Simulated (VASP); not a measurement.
# ZnS (P6_3mc) in VASP: single point with PBE

Aim: the single point of ZnS with PBE.

Program: VASP 6.6.1. These are calculated values, not measurements. Logs are shortened: lines on timing, memory, paths and dates and some standing lists are left out, and cuts for length are marked.

## (1) The cell of the first run

Symmetry: P6_3mc, No. 186, hexagonal system. Conventional cell: a = 3.800 Å, b = 3.800 Å, c = 6.230 Å, α = 90.00°, β = 90.00°, γ = 120.00°. Within 3.1 Å of Zn (site symmetry 3m) lie 4 S at 2.32 to 2.35 Å. Within 3.1 Å of S (site symmetry 3m) lie 4 Zn at 2.32 to 2.35 Å.

## (2) Single point, PBE

Input file INCAR:

```
SYSTEM = ZnS
  PREC = Accurate
  ENCUT = 500
  EDIFF = 1E-6
  ISMEAR = 0
  SIGMA = 0.02
  LREAL = .FALSE.
  LASPH = .TRUE.
  NELM = 120
  ALGO = Normal
  ISIF = 2
  LWAVE = .FALSE.
  LCHARG = .TRUE.
  GGA = PE
  LELF = .TRUE.
  LVHAR = .TRUE.
  NBANDS = 26
  GGA_COMPAT = .FALSE.
```

Input file KPOINTS:

```
Automatic mesh
0
G
  9 9 6
  0 0 0
```

Input file POSCAR:

```
ZnS
1.0
    3.8000000000      0.0000000000      0.0000000000
   -1.9000000000      3.2908965000      0.0000000000
    0.0000000000      0.0000000000      6.2300000000
Zn S
2 2
Direct
    0.3333333000      0.6666667000      0.0000000000
    0.6666667000      0.3333333000      0.5000000000
    0.3333333000      0.6666667000      0.3770000000
    0.6666667000      0.3333333000      0.8770000000
```

Potentials or basis: VASP PAW PBE potentials, release 64 (Zn, S).

Command:

```console
cat potpaw_PBE.64/Zn/POTCAR potpaw_PBE.64/S/POTCAR > POTCAR
mpirun -np 1 vasp_std > vasp.out
```

OUTCAR:

```text
SYSTEM = ZnS
   PREC = Accurate
   ENCUT = 500
   EDIFF = 1E-6
   ISMEAR = 0
   LREAL = .FALSE.
   LASPH = .TRUE.
   NELM = 120
   ISIF = 2
   GGA = PE

 ion  position               nearest neighbor table
   1  0.333  0.667  0.000-   4 2.32   4 2.32   4 2.32   3 2.35
   2  0.667  0.333  0.500-   3 2.32   3 2.32   3 2.32   4 2.35
   3  0.333  0.667  0.377-   2 2.32   2 2.32   2 2.32   1 2.35
   4  0.667  0.333  0.877-   1 2.32   1 2.32   1 2.32   2 2.35

  LATTYP: Found a hexagonal cell.
 ALAT       =     3.8000000000
 C/A-ratio  =     1.6394736842

  Lattice vectors:

 A1 = (   3.8000000000,   0.0000000000,   0.0000000000)
 A2 = (  -1.9000000000,   3.2908965000,   0.0000000000)
 A3 = (   0.0000000000,   0.0000000000,   6.2300000000)

Analysis of symmetry for initial positions (statically):
=====================================================================
 Subroutine PRICEL returns:
 Original cell was already a primitive cell.

 Routine SETGRP: Setting up the symmetry group for a
 hexagonal supercell.

 Subroutine GETGRP returns: Found 12 space group operations
 (whereof  6 operations were pure point group operations)
 out of a pool of 24 trial point group operations.

The static configuration has the point symmetry C_3v.
 The point group associated with its full space group is C_6v.

Analysis of symmetry for dynamics (positions and initial velocities):
=====================================================================
 Subroutine PRICEL returns:
 Original cell was already a primitive cell.

 Routine SETGRP: Setting up the symmetry group for a
 hexagonal supercell.

 Subroutine GETGRP returns: Found 12 space group operations
 (whereof  6 operations were pure point group operations)
 out of a pool of 24 trial point group operations.

The dynamic configuration has the point symmetry C_3v.
 The point group associated with its full space group is C_6v.

 Subroutine INISYM returns: Found 12 space group operations
 (whereof  6 operations are pure point group operations),
 and found     1 'primitive' translations

----------------------------------------------------------------------------------------

                                     Primitive cell

  volume of cell :      77.9087

  direct lattice vectors                    reciprocal lattice vectors
     3.800000000  0.000000000  0.000000000     0.263157895  0.151934283  0.000000000
    -1.900000000  3.290896500  0.000000000     0.000000000  0.303868566  0.000000000
     0.000000000  0.000000000  6.230000000     0.000000000  0.000000000  0.160513644

  length of vectors
     3.800000000  3.799999970  6.230000000     0.303868564  0.303868566  0.160513644

  position of ions in fractional coordinates (direct lattice)
     0.333333300  0.666666700  0.000000000
     0.666666700  0.333333300  0.500000000
     0.333333300  0.666666700  0.377000000
     0.666666700  0.333333300  0.877000000

  ion indices of the primitive-cell ions
   primitive index   ion index
                 1           1
                 2           2
                 3           3
                 4           4

----------------------------------------------------------------------------------------

 KPOINTS: Automatic mesh

Automatic generation of k-mesh.
 Grid dimensions read from file:
 generate k-points for:    9    9    6

 Generating k-lattice:

  Cartesian coordinates                     Fractional coordinates (reciprocal lattice)
     0.029239766  0.016881587  0.000000000     0.111111111  0.000000000  0.000000000
     0.000000000  0.033763174  0.000000000     0.000000000  0.111111111  0.000000000
     0.000000000  0.000000000  0.026752274     0.000000000  0.000000000  0.166666667

  Length of vectors
     0.033763174  0.033763174  0.026752274

  Shift w.r.t. Gamma in fractional coordinates (k-lattice)
     0.000000000  0.000000000  0.000000000

 Subroutine IBZKPT returns following result:
 ===========================================

 Found     48 irreducible k-points:

 Following reciprocal coordinates:
            Coordinates               Weight
  0.000000  0.000000  0.000000      1.000000
  0.111111 -0.000000  0.000000      6.000000
  0.222222  0.000000  0.000000      6.000000
  0.333333  0.000000  0.000000      6.000000
  0.444444  0.000000  0.000000      6.000000
  0.111111  0.111111  0.000000      6.000000
[... 16 lines left out ...]
  0.333333  0.222222  0.166667     24.000000
  0.333333  0.333333  0.166667      4.000000
 [... further k-points ...]
   k-points           NKPTS =     48   k-points in BZ     NKDIM =     48   number of bands    NBANDS=     26
   number of dos      NEDOS =    301   number of ions     NIONS =      4
   total plane-waves  NPLWV =  37632
   dimension x,y,z NGX =    28 NGY =   28 NGZ =   48
   dimension x,y,z NGXF=    56 NGYF=   56 NGZF=   96
   ions per type =               2   2
   NGX,Y,Z   is equivalent  to a cutoff of  12.25, 12.25, 12.81 a.u.
   NGXF,Y,Z  is equivalent  to a cutoff of  24.50, 24.50, 25.62 a.u.
 SYSTEM =  ZnS
   PREC   = accura    normal or accurate (medium, high low for compatibility)
   ISTART =      0    job   : 0-new  1-cont  2-samecut
   ICHARG =      2    charge: 1-file 2-atom 10-const
   ISPIN  =      1    spin polarized calculation?
   LNONCOLLINEAR =      F non collinear calculations
   LSORBIT =      F    spin-orbit coupling
   LASPH  =      T    aspherical Exc in radial PAW
   ENCUT  =  500.0 eV  36.75 Ry    6.06 a.u.   6.93  6.93 11.36*2*pi/ulx,y,z
   NELM   =    120;   NELMIN=  2; NELMDL= -5     # of ELM steps
   EDIFF  = 0.1E-05   stopping-criterion for ELM
   LREAL  =      F    real-space projection
   EDIFFG = 0.1E-04   stopping-criterion for IOM
   NSW    =      0    number of steps for IOM
   IBRION =     -1    ionic relax: 0-MD 1-quasi-New 2-CG
   NFREE  =      0    steps in history (QN), initial steepest desc. (CG)
   ISIF   =      2    stress and relaxation
   ISYM   =      2    0-nonsym 1-usesym 2-fastsym
   POTIM  = 0.5000    time-step for ionic-motion
   TEBEG  =    0.0;   TEEND  =   0.0 temperature during run
   PSTRESS=    0.0 pullay stress
   NELECT =      36.0000    total number of electrons
   NUPDOWN=      -1.0000    fix difference up-down
   EMIN   =  10.00;   EMAX   =-10.00  energy-range for DOS
   EFERMI =   0.00;   METHOD = LEGACY
   ISMEAR =     0;   SIGMA  =   0.02  broadening in eV -4-tet -1-fermi 0-gaus
   EFERMI_NEDOS =   21; number of points for ismear=-14 and -15
   IALGO  =     38    algorithm
   IMIX   =      4    mixing-type and parameters
     AMIX     =   0.40;   BMIX     =  1.00
     AMIX_MAG =   1.60;   BMIX_MAG =  1.00
  volume/ion in A,a.u.               =      19.48       131.44
  Fermi-wavevector in a.u.,A,eV,Ry     =   1.265650  2.391732 21.794772  1.601871
  Thomas-Fermi vector in A             =   2.398892
   LORBIT       =      0    0 simple, 1 ext, 2 COOP (PROOUT), +10 PAW based schemes
   GGA     = PE    functional components
   LHFCALC =     F    Hartree Fock is set to
   AEXX    =    0.0000 exact exchange contribution
   IVDW    =     0    specifies the selected vdW correction
   LEPSILON=     F    determine dielectric tensor
   LRPA    =     F    only Hartree local field effects (RPA)
 non-spin polarized calculation
 Gauss-broadening in eV      SIGMA  =   0.02
  energy-cutoff  :      500.00
  volume of cell :       77.91
 maximum number of plane-waves:      1996
 NGX is ok and might be reduce to    28

 number of electron      35.9999973 magnetization

 Free energy of the ion-electron system (eV)
  ---------------------------------------------------
  ext. energy  EPLUGINS =         0.00000000
  ---------------------------------------------------
  free energy    TOTEN  =       -13.66550139 eV

  energy without entropy =      -13.66550139  energy(sigma->0) =      -13.66550139

 E-fermi :   2.3401     XC(G=0):  -9.6835

 val. band max:        2.2376102986   @ k =   0.0000   0.0000   0.0000
 cond. band min:       4.4916499241   @ k =   0.0000   0.0000   0.0000
 fundamental gap:      2.2540396255
 Fermi energy:         2.3400811081

 k-point     1 :       0.0000    0.0000    0.0000
  band No.  band energies     occupation
      1     -11.0116      2.00000
      2     -10.0627      2.00000
      3      -4.1445      2.00000
      4      -4.1445      2.00000
      5      -4.1369      2.00000
      6      -4.0655      2.00000
[... 18 lines left out ...]
     25       9.9192      0.00000
     26      11.5545      0.00000

 k-point     2 :       0.1111   -0.0000    0.0000
  band No.  band energies     occupation
      1     -10.9267      2.00000
      2     -10.0147      2.00000
      3      -4.1534      2.00000
      4      -4.1267      2.00000
      5      -4.1177      2.00000
      6      -4.0564      2.00000
[... 18 lines left out ...]
     25      10.3013      0.00000
     26      11.0050      0.00000

 k-point     3 :       0.2222    0.0000    0.0000
  band No.  band energies     occupation
      1     -10.6928      2.00000
      2      -9.8959      2.00000
      3      -4.1613      2.00000
      4      -4.0857      2.00000
      5      -4.0857      2.00000
      6      -4.0088      2.00000
[... 18 lines left out ...]
     25      10.4772      0.00000
     26      11.2025      0.00000

 k-point     4 :       0.3333    0.0000    0.0000
  band No.  band energies     occupation
      1     -10.3777      2.00000
      2      -9.7774      2.00000
      3      -4.1485      2.00000
      4      -4.0489      2.00000
      5      -4.0465      2.00000
      6      -3.9057      2.00000
[... 18 lines left out ...]
     25      10.9216      0.00000
     26      11.9758      0.00000

 k-point     5 :       0.4444    0.0000    0.0000
  band No.  band energies     occupation
      1     -10.1132      2.00000
      2      -9.7369      2.00000
      3      -4.1324      2.00000
      4      -4.0317      2.00000
      5      -3.9534      2.00000
      6      -3.8453      2.00000
[... 18 lines left out ...]
     25      11.3103      0.00000
     26      13.5113      0.00000

 k-point     6 :       0.1111    0.1111    0.0000
  band No.  band energies     occupation
      1     -10.7670      2.00000
      2      -9.9312      2.00000
      3      -4.1529      2.00000
      4      -4.1046      2.00000
      5      -4.0887      2.00000
      6      -4.0364      2.00000
[... 427 lines left out ...]
 k-point    21 :       0.4444    0.1111    0.1667
  band No.  band energies     occupation
      1     -10.0093      2.00000
      2      -9.7552      2.00000
      3      -4.1189      2.00000
      4      -4.0198      2.00000
      5      -3.9394      2.00000
      6      -3.8479      2.00000
[... 18 lines left out ...]
     25      11.6034      0.00000
     26      13.2476      0.00000

 k-point    22 :       0.2222    0.2222    0.1667
  band No.  band energies     occupation
      1     -10.1860      2.00000
      2      -9.7711      2.00000
      3      -4.0888      2.00000
      4      -4.0486      2.00000
      5      -3.9703      2.00000
      6      -3.9293      2.00000
[... 18 lines left out ...]
     25      10.7130      0.00000
     26      11.6974      0.00000

 k-point    23 :       0.3333    0.2222    0.1667
  band No.  band energies     occupation
      1      -9.9622      2.00000
      2      -9.7532      2.00000
      3      -4.0965      2.00000
      4      -3.9956      2.00000
      5      -3.9078      2.00000
      6      -3.8424      2.00000
[... 18 lines left out ...]
     25      11.4967      0.00000
     26      12.3038      0.00000

 k-point    24 :       0.3333    0.3333    0.1667
  band No.  band energies     occupation
      1      -9.8159      2.00000
      2      -9.8159      2.00000
      3      -4.0977      2.00000
      4      -3.9351      2.00000
      5      -3.9351      2.00000
      6      -3.8248      2.00000
[... 18 lines left out ...]
     25      12.3648      0.00000
     26      12.3730      0.00000

 [... further k-points ...]
[... 5 lines left out ...]
  --------------------------------------------------------------------------------------
  -------------------------------------------------------------------------------------
  Total        1.4787482      1.4787482      1.2013618      0.0000000     -0.0000000      0.0000000
  in kB       30.4101772     30.4101766     24.7057779      0.0000000     -0.0000000      0.0000000
  external PRESSURE =      28.5087106 kB  Pullay stress =       0.0000000 kB

 VOLUME and BASIS-vectors are now :
 -----------------------------------------------------------------------------
  energy-cutoff  :      500.00
  volume of cell :       77.91
      direct lattice vectors                 reciprocal lattice vectors
     3.800000000  0.000000000  0.000000000     0.263157895  0.151934283  0.000000000
    -1.900000000  3.290896500  0.000000000     0.000000000  0.303868566  0.000000000
     0.000000000  0.000000000  6.230000000     0.000000000  0.000000000  0.160513644

 POSITION                                       TOTAL-FORCE (eV/Angst)
 -----------------------------------------------------------------------------------
     -0.00000      2.19393      0.00000         0.000000      0.000000      0.095923
      1.90000      1.09697      3.11500        -0.000000     -0.000000      0.095923
     -0.00000      2.19393      2.34871        -0.000000      0.000000     -0.095923
      1.90000      1.09697      5.46371         0.000000     -0.000000     -0.095923
 -----------------------------------------------------------------------------------
    total drift:                               -0.000103      0.000059     -0.000175

  FREE ENERGIE OF THE ION-ELECTRON SYSTEM (eV)
  ---------------------------------------------------
  free  energy   TOTEN  =       -13.6655013892 eV

  energy  without entropy=      -13.6655013892  energy(sigma->0) =      -13.66550139
```

Run time: 63 s. Hardware: 1 thread of Intel Xeon (Emerald Rapids), shared host; peak memory 0.23 GiB.

What came out:

| Property | Result |
| --- | --- |
| Free energy | -13.6655 eV |
| Pressure | 2.9 GPa |
| Largest force | 0.096 eV/Å |
| Band gap on the k mesh | 2.25 eV |

Forces in eV/Å, atoms in the order of the input:
```
Zn   0.000  0.000  0.096
Zn   0.000  0.000  0.096
S    0.000  0.000 -0.096
S    0.000  0.000 -0.096
```
